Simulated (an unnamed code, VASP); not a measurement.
**Two plane-wave programs on Bi2Se3**

```xyz
10
Lattice="4.1436 0.0000 0.0000 -2.0718 3.5885 0.0000 0.0000 0.0000 31.4820" Properties=species:S:1:pos:R:3 pbc="T T T"
Se    0.0000    0.0000    7.4941
Se    2.0718    1.1962   10.9929
Se    0.0000    2.3923   14.4900
Se    2.0718    1.1962   16.9921
Se    0.0000    2.3923   20.4892
Se    0.0000    0.0000   23.9879
Bi    0.0000    2.3923    9.0630
Bi    0.0000    0.0000   12.9157
Bi    0.0000    0.0000   18.5664
Bi    2.0718    1.1962   22.4191
```

Alike in both runs: functional PBE; dispersion D3(BJ); k mesh 9 × 9 × 1; occupations gaussian, width 0.05 eV; no spin polarisation.

The unnamed code relaxed the structure, and its values are those at the end. VASP's run is a single point on that final structure, the one shown.

|  | VASP | unnamed code |
| --- | --- | --- |
| version | VASP 6.6.1 | unnamed code |
| potentials or method | VASP PAW PBE potentials, release 64 (Se, Bi_d) | scalar-relativistic, plane waves, PAW |
| plane-wave cutoff (eV) | 520 | 420 |
| valence electrons in the cell | 96 | 156 |

|  | VASP | unnamed code | unnamed code less VASP |
| --- | --- | --- | --- |
| gap on the k mesh at the Fermi level (eV) | 0.51 | 0.51 | +0.006 |
| least direct gap on the mesh (eV) | 0.51 | 0.51 | +0.006 |
| rms of the force components (eV/Å) | 0.005 | 0.000 | -0.0050 |

VASP's potentials hold 96 valence electrons a cell and the unnamed code's 156, so a difference there can come from the potentials and not from the codes.

Spin-orbit coupling is off throughout.

How long it took:

|  | unnamed code | VASP |
| --- | --- | --- |
| wall time | 65 s | not given |
| run on | 4 threads | 1 core |
| processor | Intel Xeon at 2.8 GHz (Skylake/Cascade Lake) | Intel Xeon Platinum 8488C (Sapphire Rapids) |
| launch command | `dft run input.yaml --threads 4 --pin off --max-ram 9216MiB --backend cpu --events-out ev --progress --plain --runs-dir out` | `mpirun -np 1 vasp_std > vasp.out` |

Each time is that of a single run on a host shared with other jobs, which can slow it. The unnamed code's time covers its whole relaxation, of 5 steps. The unnamed code was a development build. These times show the scale of the cost.
